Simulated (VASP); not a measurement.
Write the native input for VASP 6.6.1 that does the following.

- Task: relaxation of cell and atoms
- Functional: PBE
- Potentials or basis: VASP PAW PBE potentials, release 64 (La, Ag, S)
- Cutoff: 600 eV
- k mesh: 4 × 4 × 4
- Occupations: gaussian, width 0.1 eV
- Spin: no spin polarisation
- Dipole correction: no
- Further INCAR settings: ALGO = Normal; EDIFF = 1e-06; IBRION = 2; EDIFFG = -0.04; NSW = 90; ISIF = 3

The structure of La2AgS4 lies in POSCAR:

```
La2AgS4
1.0
    0.0000000000      4.6717573200      4.6717573200
    4.6717573200      0.0000000000      4.6717573200
    4.6717573200      4.6717573200      0.0000000000
La Ag S
2 1 4
Direct
    0.0000000000      0.0000000000      0.0000000000
    0.2500000000      0.2500000000      0.2500000000
    0.5000000000      0.5000000000      0.5000000000
    0.8237745200      0.8237745200      0.8237745200
    0.8237745200      0.8237745200      0.5286764400
    0.8237745200      0.5286764400      0.8237745200
    0.5286764400      0.8237745200      0.8237745200
```

The cell was generated, and may not be a known phase.

The input as run:

INCAR

```
  PREC = Accurate
  ENCUT = 600
  EDIFF = 1E-6
  ISMEAR = 0
  SIGMA = 0.1
  LREAL = F
  LASPH = T
  NELM = 100
  ALGO = Normal
  ISIF = 3
  LWAVE = F
  LCHARG = F
  GGA = PE
  IBRION = 2
  NSW = 90
  EDIFFG = -0.04
```

KPOINTS

```
Automatic mesh
0
Gamma
  4 4 4
```

Potentials or basis: VASP PAW PBE potentials, release 64 (La, Ag, S).

Command:

```bash
$ cat potpaw_PBE.64/La/POTCAR potpaw_PBE.64/Ag/POTCAR potpaw_PBE.64/S/POTCAR > POTCAR
$ mpirun -np 1 vasp_std > vasp.out
```

Results of the run:

The relaxed volume is 31.87 Å³/atom, the relaxed cell is a = 6.808 Å, b = 6.808 Å, c = 6.808 Å, α = 60.00°, β = 60.00°, γ = 60.00° and the space group after relaxing (to 0.1 Å) is F-43m (No. 216). The energy gained by relaxing is 1149.9 meV/atom and the ionic steps are 8. The pressure after relaxing is 0.0 GPa. The band gap on the k mesh is zero (an odd number of electrons rules out a gap without spin polarisation).

Caveat: spin-orbit coupling is left out, which moves the levels of the heavy elements; an odd number of electrons without spin polarisation forces a metal; a magnetic or distorted state may lie lower.

Run time: 22 min on 1 thread of Oxide Virtual Turin-like Processor, with other jobs on the host, peak memory 0.47 GiB.
